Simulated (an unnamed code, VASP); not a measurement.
# MgAl2Cl2: VASP beside the unnamed code

```xyz
5
Lattice="4.0208 0.0000 0.0000 -2.0104 3.4821 0.0000 0.0000 0.0000 6.9259" Properties=species:S:1:pos:R:3 pbc="T T T"
Al    0.0000    2.3214    2.6132
Al    2.0104    1.1607    4.3128
Cl    0.0000    2.3214    5.0878
Cl    2.0104    1.1607    1.8381
Mg    0.0000    0.0000    0.0000
```

Alike in both runs: task relaxation of cell and atoms; functional PBE; k mesh 5 × 5 × 3; occupations fermi-dirac, width 0.0429 eV; no spin polarisation.

|  | VASP | unnamed code |
| --- | --- | --- |
| version | VASP 6.6.1 | unnamed code |
| potentials or method | VASP PAW PBE potentials, release 64 (Al, Cl, Mg), cutoff 600 eV | PAW plane waves |
| valence electrons in the cell | 22 | 30 |

|  | VASP | unnamed code | unnamed code less VASP |
| --- | --- | --- | --- |
| gap on the k mesh at the Fermi level, each at its own relaxed structure (eV) | none | none | - |
| relaxed volume (Å³/atom) | 25.31 | 28.29 | +2.973 |
| relaxed cell length with the largest relative difference (Å) | 11.518 | 12.982 | +1.4644 |

A gap of «none» marks a metal or a gap that the smearing closes. One of these differences is far larger than is usual between the two programs; its cause wasn't traced. VASP's potentials hold 22 valence electrons a cell and the unnamed code's 30, so a difference there can come from the potentials and not from the codes. The unnamed code's warnings: structure snapped to symmetry.

The k mesh is coarse, so the values compare programs but aren't converged. Noted on VASP's run: the volume moved by over 15 %.
